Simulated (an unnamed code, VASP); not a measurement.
One calculation of Ge, two programs

```
Ge
1.0
    -2.65172    2.65172    1.43934
     2.65172   -2.65172    1.43934
     2.65172    2.65172   -1.43934
Ge
2
Direct
  0.25000 0.75000 0.50000
  0.50000 0.50000 0.00000
```

Change from the starting cell: strain +0.030 along x and y, +0.030 along z, atoms carried along.

Alike in both runs: task single point; functional r2SCAN; k mesh 20 × 20 × 20; occupations gaussian, width 0.15 eV; no spin polarisation.

|  | VASP | unnamed code |
| --- | --- | --- |
| version | VASP 6.6.1 | unnamed code |
| potentials or method | VASP PAW PBE potentials, release 64 (Ge_d) | scalar-relativistic, plane waves, PAW |
| plane-wave cutoff (eV) | 520 | 500 |
| valence electrons in the cell | 28 | 28 |

The unnamed code gave:

| Quantity | Value |
| --- | --- |
| gap on the k mesh at the Fermi level (eV) | none |
| pressure (GPa) | -5.2 |
| traceless stress, the component that is largest in VASP (GPa) | 0.75 |

Q: Estimate VASP's values.

A: gap on the k mesh at the Fermi level (eV): none; pressure (GPa): -5.3; traceless stress, the component that is largest in VASP (GPa): 0.72.

VASP's potentials were made for PBE, not for r2SCAN. A gap of «none» marks a metal or a gap that the smearing closes. The functional is the same, so the differences come from potentials, cutoffs and numerics.

How long it took:

|  | VASP | unnamed code |
| --- | --- | --- |
| wall time | not given | 70 s |
| run on | 1 core | 1 thread |
| processor | Intel Xeon Platinum 8259CL (Skylake/Cascade Lake) | Arm Neoverse V1 |
| launch command | `mpirun -np 1 vasp_std > vasp.out` | `dft run input.yaml --threads 1 --pin off --max-ram 2560MiB --backend cpu --events-out ev --progress --plain --runs-dir out` |

Each run was timed once on a shared host, so it is rough. A run may also have computed things that aren't shown. The unnamed code was a development build.
